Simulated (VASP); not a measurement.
# Ni (Fm-3m) in VASP: notebook

The runs below take Ni through single point, relaxation of cell and atoms, with RPBE.

Everything below comes from runs of VASP 6.6.1. Logs are shortened: lines on timing, memory, paths and dates and some standing lists are left out, and cuts for length are marked.

## 1. The cell of the first run

The structure is cubic, space group Fm-3m (No. 225). The conventional cell has a = 3.685 Å, b = 3.685 Å, c = 3.685 Å, α = 90.00°, β = 90.00°, γ = 90.00°. Ni (site symmetry m-3m) has 12 Ni at 2.61 Å within 3.4 Å.

## 2. Single point, RPBE (volume scaled by 1.12)

The input, INCAR:

```
SYSTEM = Ni
  PREC = Accurate
  ENCUT = 520
  EDIFF = 1E-7
  ISMEAR = -1
  SIGMA = 0.1
  LREAL = .False.
  LASPH = .True.
  NELM = 60
  ALGO = Normal
  ISIF = 2
  LWAVE = .False.
  LCHARG = .False.
  GGA = RP
  NBANDS = 11
```

The input, KPOINTS:

```
Automatic mesh
0
Gamma
  25 25 25
  0 0 0
```

The input, POSCAR:

```
Ni
1.0
    0.0000000000      1.8423940035      1.8423940035
    1.8423940035      0.0000000000      1.8423940035
    1.8423940035      1.8423940035      0.0000000000
Ni
1
Direct
    0.0000000000      0.0000000000      0.0000000000
```

Potentials or basis: VASP PAW PBE potentials, release 64 (Ni).

Launch:

```
> cat potpaw_PBE.64/Ni/POTCAR > POTCAR
> mpirun -np 1 vasp_std > vasp.out
```

OUTCAR:

```text
SYSTEM = Ni
   PREC = Accurate
   ENCUT = 520
   EDIFF = 1E-7
   ISMEAR = -1
   LREAL = .False.
   LASPH = .True.
   NELM = 60
   ISIF = 2
   GGA = RP

 ion  position               nearest neighbor table
   1  0.000  0.000  0.000-

  LATTYP: Found a face centered cubic cell.
 ALAT       =     3.6847880070

  Lattice vectors:

 A1 = (   0.0000000000,   1.8423940035,   1.8423940035)
 A2 = (   1.8423940035,   0.0000000000,   1.8423940035)
 A3 = (   1.8423940035,   1.8423940035,   0.0000000000)

Analysis of symmetry for initial positions (statically):
=====================================================================
 Subroutine PRICEL returns:
 Original cell was already a primitive cell.

 Routine SETGRP: Setting up the symmetry group for a
 face centered cubic supercell.

 Subroutine GETGRP returns: Found 48 space group operations
 (whereof 48 operations were pure point group operations)
 out of a pool of 48 trial point group operations.

The static configuration has the point symmetry O_h .

Analysis of symmetry for dynamics (positions and initial velocities):
=====================================================================
 Subroutine PRICEL returns:
 Original cell was already a primitive cell.

 Routine SETGRP: Setting up the symmetry group for a
 face centered cubic supercell.

 Subroutine GETGRP returns: Found 48 space group operations
 (whereof 48 operations were pure point group operations)
 out of a pool of 48 trial point group operations.

The dynamic configuration has the point symmetry O_h .

 Subroutine INISYM returns: Found 48 space group operations
 (whereof 48 operations are pure point group operations),
 and found     1 'primitive' translations

----------------------------------------------------------------------------------------

                                     Primitive cell

  volume of cell :      12.5077

  direct lattice vectors                    reciprocal lattice vectors
     0.000000000  1.842394003  1.842394003    -0.271386033  0.271386033  0.271386033
     1.842394003  0.000000000  1.842394003     0.271386033 -0.271386033  0.271386033
     1.842394003  1.842394003  0.000000000     0.271386033  0.271386033 -0.271386033

  length of vectors
     2.605538587  2.605538587  2.605538587     0.470054398  0.470054398  0.470054398

  position of ions in fractional coordinates (direct lattice)
     0.000000000  0.000000000  0.000000000

  ion indices of the primitive-cell ions
[... 79 lines left out ...]
   NFREE  =      0    steps in history (QN), initial steepest desc. (CG)
   ISIF   =      2    stress and relaxation
   ISYM   =      2    0-nonsym 1-usesym 2-fastsym
   POTIM  = 0.5000    time-step for ionic-motion
   TEBEG  =    0.0;   TEEND  =   0.0 temperature during run
   PSTRESS=    0.0 pullay stress
   NELECT =      10.0000    total number of electrons
   NUPDOWN=      -1.0000    fix difference up-down
   EMIN   =  10.00;   EMAX   =-10.00  energy-range for DOS
   EFERMI =   0.00;   METHOD = LEGACY
   ISMEAR =    -1;   SIGMA  =   0.10  broadening in eV -4-tet -1-fermi 0-gaus
   EFERMI_NEDOS =   21; number of points for ismear=-14 and -15
   IALGO  =     38    algorithm
   IMIX   =      4    mixing-type and parameters
     AMIX     =   0.40;   BMIX     =  1.00
     AMIX_MAG =   1.60;   BMIX_MAG =  1.00
  volume/ion in A,a.u.               =      12.51        84.41
  Fermi-wavevector in a.u.,A,eV,Ry     =   1.519436  2.871317 31.411564  2.308685
  Thomas-Fermi vector in A             =   2.628422
   LORBIT       =      0    0 simple, 1 ext, 2 COOP (PROOUT), +10 PAW based schemes
   GGA     = RP    functional components
   LHFCALC =     F    Hartree Fock is set to
   AEXX    =    0.0000 exact exchange contribution
   IVDW    =     0    specifies the selected vdW correction
   LEPSILON=     F    determine dielectric tensor
   LRPA    =     F    only Hartree local field effects (RPA)
 non-spin polarized calculation
  energy-cutoff  :      520.00
  volume of cell :       12.51
 maximum number of plane-waves:       347
   NGX =  9   NGY =  9   NGZ =  9

 number of electron      10.0000010 magnetization

 Free energy of the ion-electron system (eV)
  ---------------------------------------------------
  ext. energy  EPLUGINS =         0.00000000
  ---------------------------------------------------
  free energy    TOTEN  =        -4.87387791 eV

  energy without entropy =       -4.77623906  energy(sigma->0) =       -4.82505849

 E-fermi :   7.5219     XC(G=0): -12.3229

 val. band max:        7.5217380685   @ k =  -0.3200   0.4000   0.1600
 cond. band min:       7.5238566393   @ k =  -0.3600   0.4000   0.1600
 fundamental gap:      0.0021185708
 Fermi energy:         7.5218998963

 k-point     1 :       0.0000    0.0000    0.0000
  band No.  band energies     occupation
      1      -0.4009      2.00000
      2       5.9957      2.00000
      3       5.9957      2.00000
      4       5.9957      2.00000
      5       6.8751      1.99690
      6       6.8751      1.99690
      7      30.0707      0.00000
      8      33.0471      0.00000
      9      33.0471      0.00000
     10      33.0471      0.00000
     11      35.6807      0.00000
[... 309 lines left out ...]
 k-point    24 :       0.4400    0.0400    0.0000
  band No.  band energies     occupation
      1       3.7088      2.00000
      2       5.9601      2.00000
      3       6.0084      2.00000
      4       6.7122      1.99939
      5       7.4416      1.38117
      6       7.6284      0.51283
      7      13.8828      0.00000
      8      28.4828      0.00000
      9      29.3096      0.00000
     10      30.1450      0.00000
     11      33.5727      0.00000

 [... further k-points ...]

------------------------ aborting loop because EDIFF is reached ----------------------------------------

  FORCE on cell =-STRESS in cart. coord.  units (eV):
  Direction    XX          YY          ZZ          XY          YZ          ZX
  --------------------------------------------------------------------------------------
  -------------------------------------------------------------------------------------
  Total       -1.1752178     -1.1752178     -1.1752178     -0.0000000      0.0000000     -0.0000000
  in kB     -150.5398261   -150.5398261   -150.5398261     -0.0000000      0.0000000     -0.0000000
  external PRESSURE =    -150.5398261 kB  Pullay stress =       0.0000000 kB

 VOLUME and BASIS-vectors are now :
 -----------------------------------------------------------------------------
  energy-cutoff  :      520.00
  volume of cell :       12.51
      direct lattice vectors                 reciprocal lattice vectors
     0.000000000  1.842394003  1.842394003    -0.271386033  0.271386033  0.271386033
     1.842394003  0.000000000  1.842394003     0.271386033 -0.271386033  0.271386033
     1.842394003  1.842394003  0.000000000     0.271386033  0.271386033 -0.271386033

 POSITION                                       TOTAL-FORCE (eV/Angst)
 -----------------------------------------------------------------------------------
      0.00000      0.00000      0.00000         0.000000      0.000000      0.000000
 -----------------------------------------------------------------------------------
    total drift:                                0.000000      0.000000      0.000000

  FREE ENERGIE OF THE ION-ELECTRON SYSTEM (eV)
  ---------------------------------------------------
  free  energy   TOTEN  =        -4.8738779135 eV

  energy  without entropy=       -4.7762390627  energy(sigma->0) =       -4.82505849
```

OSZICAR:

```text
N       E                     dE             d eps       ncg     rms          rms(c)
DAV:   1     0.299739172590E+02    0.29974E+02   -0.49292E+03 10230   0.120E+03
DAV:   2    -0.481073807799E+01   -0.34785E+02   -0.33054E+02 10361   0.167E+02
DAV:   3    -0.577705494234E+01   -0.96632E+00   -0.95544E+00 11327   0.332E+01
DAV:   4    -0.578535978836E+01   -0.83048E-02   -0.83023E-02 11153   0.276E+00
DAV:   5    -0.578555439394E+01   -0.19461E-03   -0.19460E-03 11357   0.404E-01    0.841E+00
DAV:   6    -0.534940214437E+01    0.43615E+00   -0.16850E+01 11823   0.542E+01    0.696E+00
DAV:   7    -0.488636647790E+01    0.46304E+00   -0.37046E+00 11749   0.233E+01    0.134E+00
DAV:   8    -0.487533517526E+01    0.11031E-01   -0.18746E-02 13575   0.134E+00    0.414E-01
DAV:   9    -0.487386937912E+01    0.14658E-02   -0.33191E-03 14846   0.467E-01    0.874E-02
DAV:  10    -0.487388147031E+01   -0.12091E-04   -0.20908E-05 10460   0.525E-02    0.414E-02
DAV:  11    -0.487387793195E+01    0.35384E-05   -0.14403E-06 12238   0.144E-02    0.226E-03
DAV:  12    -0.487387791355E+01    0.18403E-07   -0.39018E-08  6352   0.157E-03
   1 F= -.48738779E+01 E0= -.48250585E+01  d E =-.976389E-01
```

stdout:

```text
POSCAR found type information on POSCAR Ni
 POSCAR found :  1 types and       1 ions
 scaLAPACK will be used
 -----------------------------------------------------------------------------
|                                                                             |
|                                                                             |
|     You enforced a specific xc type in the INCAR file but a different       |
|     I HOPE YOU KNOW WHAT YOU ARE DOING!                                     |
|                                                                             |
 -----------------------------------------------------------------------------

 LDA part: xc-table for (Slater+PW92), standard interpolation
 POSCAR, INCAR and KPOINTS ok, starting setup
 FFT: planning ... GRIDC
 FFT: planning ... GRID_SOFT
 FFT: planning ... GRID
 WAVECAR not read
 entering main loop
```

Run time: 21 s. Hardware: 1 thread of Intel Xeon 6975P-C (Granite Rapids), shared host; peak memory 0.17 GiB.

What came out:

* Free energy: -4.8739 eV
* Pressure: -15.1 GPa
* Band gap on the k mesh: zero (band 5 reaches 7.62 eV, above the bottom of band 6 at 6.84 eV)

Caveat: the cell differs from its parent crystal (volume scaled by 1.12); the PAW data sets were made with another functional, which shifts forces and pressure a little; the run has no spin polarisation.

## 3. Single point, RPBE, non-collinear spin, zero start, spin-orbit coupling

This run uses another cell than the first one, of 11.17 Å³/atom, 0.893 times its volume.

The input, INCAR:

```
  PREC = Accurate
  ENCUT = 520
  EDIFF = 1E-6
  ISMEAR = -1
  SIGMA = 0.1
  LREAL = F
  LASPH = T
  NELM = 150
  ALGO = Normal
  ISIF = 2
  LWAVE = F
  LCHARG = T
  MAGMOM = 0 0 0
  LORBIT = 11
  LSORBIT = T
  GGA_COMPAT = F
  LORBMOM = T
  LMAXMIX = 4
  GGA = RP
  LVHAR = T
  NBANDS = 21
```

The input, KPOINTS:

```
regular mesh
0
Gamma
  15 15 15
```

The input, POSCAR:

```
Ni
1.0
    0.0000000000      1.7740934967      1.7740934967
    1.7740934967      0.0000000000      1.7740934967
    1.7740934967      1.7740934967      0.0000000000
Ni
1
Direct
    0.0000000000      0.0000000000      0.0000000000
```

Potentials or basis: VASP PAW PBE potentials, release 64 (Ni).

Launch:

```
> cat potpaw_PBE.64/Ni/POTCAR > POTCAR
> mpirun -np 1 vasp_ncl > vasp.out
```

Run time: 26 s. Hardware: 1 thread of Intel Xeon 6975P-C (Granite Rapids), shared host; peak memory 0.18 GiB.

The run converged. Its results:

```yaml
Free_energy: -4.9546 eV
Pressure: 0.3 GPa
Net_moment: 0.00 μB per cell
Valence_electrons_inside_the_program's_atomic_spheres: Ni 9.26
```

Moments on the atoms (μB; x, y, z):
```
Ni  0.00 0.00 0.00
```

Caveat: the PAW data sets were made with another functional, which shifts forces and pressure a little.

(Part 1 of 2 ends here.)
